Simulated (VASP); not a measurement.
B:

```
CELL_PARAMETERS angstrom
1.62456 0.00000 0.00000
0.00000 2.86615 0.00000
0.00000 0.00000 3.91440
ATOMIC_POSITIONS crystal
B 0.00000 0.50000 0.60926
B 0.50000 0.00000 0.39074
```

Program: VASP 6.6.1. Alike in all runs: task single point; potentials or basis VASP PAW PBE potentials, release 64 (B); no spin polarisation; cell as given; k mesh 8 × 5 × 4; cutoff (eV) 520; smearing fermi-dirac 0.05 eV.

Q: Order these runs on this cell by their pressure, lowest first.
A. level HSE06; share of exact exchange 0.25; screening parameter 0.2079 1/Å
B. level HF; share of exact exchange 1
C. level r2SCAN50; share of exact exchange 0.5

A: C (-4.2 GPa), A (-1.7 GPa), B (2.6 GPa).

Caveats: all runs use coarse meshes; the PAW data sets were made with another functional, which shifts forces and pressure a little; this functional lacks dispersion, which binds layers or chains, so the pressure and a relaxed spacing across them are unreliable (at least some runs).

Wall-clock times with 2 atoms in the input: HSE06 single point, 4 min; HF single point, 8 min; r2SCAN50 single point, 9.7 min. They ran on one MPI rank of Intel Xeon (Emerald Rapids). Launch command: `mpirun -np 1 vasp_std > vasp.out`. This isn't a like-for-like benchmark. The hosts were shared with other jobs.
